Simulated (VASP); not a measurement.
Write the native input for VASP 6.6.1 that does the following.

| Property | Result |
| --- | --- |
| Task | single point |
| Functional | PBE |
| Potentials or basis | VASP PAW PBE potentials, release 64 (Mo_sv, W_sv) |
| Cutoff | 500 eV |
| k mesh | 5 × 5 × 2 |
| Occupations | gaussian, width 0.2 eV |
| Spin | no spin polarisation |
| Dipole correction | no |
| Further INCAR settings | ALGO = Normal; EDIFF = 1e-06; NBANDS = 51 |

The structure of Mo2W lies in POSCAR:

```
Mo2W
1.0
    2.8944850487      0.0000000000      0.0000000000
    0.0000000000      2.8944850487      0.0000000000
    0.0000000000      0.0000000000     12.3781230403
Mo W
4 2
Direct
    0.0000000000      0.5000000000      0.1768183053
    0.0000000000      0.5000000000      0.6768183053
    0.5000000000      0.0000000000      0.3231816947
    0.5000000000      0.0000000000      0.8231816947
    0.0000000000      0.0000000000      0.0000000000
    0.5000000000      0.5000000000      0.5000000000
```

The cell was generated, and may not be a known phase.

One way to write it, as run:

INCAR

```
PREC = Accurate ; ENCUT = 500
EDIFF = 1E-6 ; ISMEAR = 0
SIGMA = 0.2 ; LREAL = F
LASPH = T ; NELM = 120
ALGO = Normal ; ISIF = 2
LWAVE = F ; LCHARG = F
GGA = PE ; NBANDS = 51
GGA_COMPAT = F
```

KPOINTS

```
regular mesh
0
Gamma
  5 5 2
```

Potentials or basis: VASP PAW PBE potentials, release 64 (Mo_sv, W_sv).

Command:

```bash
$ cat potpaw_PBE.64/Mo_sv/POTCAR potpaw_PBE.64/W_sv/POTCAR > POTCAR
$ mpirun -np 1 vasp_std > vasp.out
```

It gave:

- Pressure: 0.5 GPa
- Largest force: 0.036 eV/Å
- Band gap on the k mesh: zero (bands 42 and 43 overlap by 1.40 eV)

Caveat: the k points lie up to 0.43 Å⁻¹ apart, too coarse for converged energies and pressures of a metal; spin-orbit coupling is left out, which moves the levels of the heavy elements.

Wall time 46 s on 1 thread of Intel(R) Xeon(R) Processor (Emerald Rapids), on a shared host, peak memory 0.24 GiB.
